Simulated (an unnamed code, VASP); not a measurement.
## One calculation of SiGe, two programs

```
Si Ge
1.0
     3.81720    0.00000    0.00000
    -1.90860    3.30579    0.00000
     0.00000    0.00000    6.30833
Si Ge
2 2
Direct
  0.66667 0.33333 0.87450
  0.33333 0.66667 0.37450
  0.66667 0.33333 0.50050
  0.33333 0.66667 0.00050
```

Alike in both runs: task single point; functional LDA; k mesh 12 × 12 × 6; occupations gaussian, width 0.03 eV; no spin polarisation.

|  | VASP | unnamed code |
| --- | --- | --- |
| version | VASP 6.6.1 | unnamed code |
| potentials or method | VASP PAW LDA potentials, release 64 (Si, Ge_d), cutoff 520 eV | scalar-relativistic, plane waves, PAW |
| valence electrons in the cell | 36 | 36 |

```tsv
	VASP	unnamed code	unnamed code less VASP
gap on the k mesh at the Fermi level (eV)	0.25	0.25	+0.001
least direct gap on the mesh (eV)	0.56	0.55	-0.013
pressure (GPa)	3.9	3.8	-0.10
rms of the force components (eV/Å)	0.011	0.011	-0.0005
```

LDA's correlation is that of Perdew and Zunger in VASP and of Perdew and Wang (1992) in the unnamed code. Atom by atom the forces differ by 0.001 eV/Å (rms over components).

How long it took:

|  | VASP | unnamed code |
| --- | --- | --- |
| wall time | not given | 26 s |
| run on | 1 core | 1 thread |
| processor | AMD EPYC 9R45 (Zen 5) | Arm Neoverse N1 |
| launch command | `mpirun -np 1 vasp_std > vasp.out` | `dft run input.yaml --threads 1 --pin off --max-ram 2048MiB --backend cpu --events-out ev --progress --plain --runs-dir out` |

Each run was timed once on a shared host, so it is rough. A time includes anything else that the run computed. The unnamed code was a development build.
